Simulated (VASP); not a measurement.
Runs of VASP 6.6.1 on BaGaGeH. The structure is that of space group P3m1 (No. 156), or close to it. The cells are those of the table. 

| cell | gap on the mesh (eV) | pressure (GPa) | largest force (eV/Å) |
| --- | --- | --- | --- |
| a = 4.595, b = 4.595, c = 5.005 Å, angles 90.0, 90.0, 120.0°, 4 atoms | 0.03 | (c) | 0.36 |
| a = 4.376, b = 4.376, c = 5.532 Å, angles 90.0, 90.0, 120.0°, 4 atoms | (a) | (b) | 0.25 |
| a = 4.157, b = 4.157, c = 5.532 Å, angles 90.0, 90.0, 120.0°, 4 atoms | 0.38 | -0.2 | 0.30 |
| a = 4.157, b = 4.157, c = 5.005 Å, angles 90.0, 90.0, 120.0°, 4 atoms | 0.51 | 4.9 | 0.40 |

Alike in all rows: task single point; level LDA; potentials or basis VASP PAW LDA potentials, release 64 (Ba_sv, Ga_d, Ge_d, H); no spin polarisation; k mesh 9 × 9 × 6; cutoff (eV) 520; smearing gaussian 0.03 eV.

Q: Estimate the missing entries.

A: (a) none; (b) -5.1; (c) -5.8.

Caveats: spin-orbit coupling is left out, which moves the levels of the heavy elements; an odd mesh through Γ misses points on the zone boundary, where band edges can lie (at least some runs); the cell stands under tension (at least some runs); the cell stands under pressure (at least some runs).

A k mesh can miss the band edges, and the runs leave out spin-orbit coupling on Ba, Ga, Ge.

Time and hardware: 4 timed runs behind this (LDA single point; inputs of 4 atoms) needed 68 to 95 s of wall time each, on one MPI rank of Intel Xeon Platinum 8488C (Sapphire Rapids). Launch command: `mpirun -np 1 vasp_std > vasp.out`. The hosts were shared, so the times are rough.
